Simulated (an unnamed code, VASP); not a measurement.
Sb: VASP beside the unnamed code

```
Sb
1.0
     2.08608    1.20440    3.63168
    -2.08608    1.20440    3.63168
     0.00000   -2.40880    3.63168
Sb
2
Direct
  0.23364 0.23364 0.23364
  0.76636 0.76636 0.76636
```

Change from the starting cell: strain -0.030 along x and y, -0.030 along z, atoms carried along.

Alike in both runs: task single point; functional PBE; k mesh 12 × 12 × 12; occupations gaussian, width 0.15 eV; no spin polarisation.

|  | VASP | unnamed code |
| --- | --- | --- |
| version | VASP 6.6.1 | unnamed code |
| potentials or method | VASP PAW PBE potentials, release 64 (Sb) | scalar-relativistic, plane waves, PAW |
| plane-wave cutoff (eV) | 520 | 420 |
| valence electrons in the cell | 10 | 30 |

```csv
,VASP,unnamed code,unnamed code less VASP
gap on the k mesh at the Fermi level (eV),none,none,-
pressure (GPa),10.4,10.2,-0.20
"traceless stress, the component that is largest in VASP (GPa)",-1.24,-1.17,+0.075
rms of the force components (eV/Å),0.484,0.444,-0.0403
```

Atom by atom the forces differ by 0.040 eV/Å (rms over components). A gap of «none» marks a metal or a gap that the smearing closes. With one functional, cell and mesh, what is left measures potentials, basis and numerics. VASP's potentials hold 10 valence electrons a cell and the unnamed code's 30, so a difference there can come from the potentials and not from the codes.

Neither program's run includes spin-orbit coupling.

How long it took:

|  | VASP | unnamed code |
| --- | --- | --- |
| wall time | not given | 8.7 s |
| run on | 1 core | 1 thread |
| processor | AMD EPYC 9R45 (Zen 5) | Arm Neoverse V2 |
| launch command | `mpirun -np 1 vasp_std > vasp.out` | `dft run input.yaml --threads 1 --pin off --max-ram 2560MiB --backend cpu --events-out ev --progress --plain --runs-dir out` |

Each time is that of a single run on a shared host, so it is rough. A run may also have computed things that aren't shown. The unnamed code was a development build. These times show the scale of the cost.
